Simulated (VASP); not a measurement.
# Ti6Ge: relaxation of cell and atoms with PBE

Crystal: Ti6Ge.

```
CELL_PARAMETERS angstrom
4.23374 0.00000 0.00000
0.00000 4.23374 0.00000
0.00000 0.00000 6.60988
ATOMIC_POSITIONS crystal
Ti 0.00000 0.00000 0.50000
Ti 0.00000 0.00000 0.00000
Ti 0.00000 0.50000 0.81230
Ti 0.50000 0.00000 0.81230
Ti 0.00000 0.50000 0.18770
Ti 0.50000 0.00000 0.18770
Ge 0.50000 0.50000 0.50000
```

The cell was generated, and may not be a known phase.

```yaml
Program: VASP 6.6.1
Task: relaxation of cell and atoms
Functional: PBE
Potentials_or_basis: VASP PAW PBE potentials, release 64 (Ti_sv, Ge_d)
Cutoff: 600 eV
k_mesh: 4 × 4 × 3
Occupations: gaussian, width 0.2 eV
Spin: no spin polarisation
Dipole_correction: no
Further_INCAR_settings: ALGO = Normal; EDIFF = 1e-06; IBRION = 2; EDIFFG = -0.08; NSW = 36; ISIF = 3
```

```json
{"Relaxed volume": "17.55 Å³/atom", "Relaxed cell": "a = 4.334 Å, b = 4.334 Å, c = 6.540 Å, α = 90.00°, β = 90.00°, γ = 90.00°", "Space group after relaxing (to 0.1 Å)": "P4/mmm (No. 123)", "Energy gained by relaxing": "186.6 meV/atom", "Ionic steps": "7", "Pressure after relaxing": "0.0 GPa", "Largest force after relaxing": "0.027 eV/Å", "Band gap on the k mesh": "zero (bands 43 and 44 overlap by 0.48 eV)"}
```

Forces in eV/Å, atoms in the order of the input:
```
Ti   0.000  0.000  0.000
Ti   0.000  0.000  0.000
Ti   0.000  0.000 -0.027
Ti   0.000  0.000 -0.027
Ti   0.000  0.000  0.027
Ti   0.000  0.000  0.027
Ge   0.000  0.000  0.000
```

Stress tensor (GPa, compression positive):
```
-0.16  0.00  0.00
 0.00 -0.16  0.00
 0.00  0.00  0.19
```

Step by step:
| step | energy change (eV) | largest force (eV/Å) | pressure (GPa) | volume (Å³) |
| --- | --- | --- | --- | --- |
| 1 | 0.0000 | 2.6815 | 7.30 | 118.48 |
| 2 | -0.8773 | 0.8136 | -5.74 | 132.21 |
| 3 | -0.8794 | 0.8863 | -5.19 | 131.38 |
| 4 | -1.2543 | 0.4199 | -1.04 | 124.19 |
| 5 | -1.2926 | 0.1704 | 1.30 | 121.20 |
| 6 | -1.2926 | 0.1878 | 1.18 | 121.40 |
| 7 | -1.3061 | 0.0274 | -0.04 | 122.84 |

Final structure:
```
Ti Ge
1.0
     4.33384    0.00000    0.00000
     0.00000    4.33384    0.00000
     0.00000    0.00000    6.54047
Ti Ge
6 1
Direct
  0.00000 0.00000 0.50000
  0.00000 0.00000 0.00000
  0.00000 0.50000 0.77444
  0.50000 0.00000 0.77444
  0.00000 0.50000 0.22556
  0.50000 0.00000 0.22556
  0.50000 0.50000 0.50000
```

Levels at points of the mesh, in eV from the Fermi level:
| k point | band 39 | band 40 | band 41 | band 42 | band 43 | band 44 | band 45 | band 46 | band 47 | band 48 |
| --- | --- | --- | --- | --- | --- | --- | --- | --- | --- | --- |
| (0.00, 0.00, 0.00) | -1.35 | -0.50 | -0.50 | -0.33 | 0.25 | 0.32 | 0.32 | 0.69 | 0.69 | 1.14 |
| (0.50, 0.00, 0.00) | -0.82 | -0.74 | -0.46 | -0.38 | -0.14 | 0.08 | 0.24 | 0.49 | 0.70 | 0.92 |
| (0.50, 0.50, 0.00) | -0.57 | -0.34 | -0.34 | 0.42 | 0.42 | 0.52 | 0.91 | 0.91 | 1.02 | 1.35 |

Run time: 6.2 min on 1 thread of AMD EPYC 9R45 96-Core Processor (Zen 5) (shared host), peak memory 0.26 GiB.

Caveat: the k points lie up to 0.36 Å⁻¹ apart in the final cell.
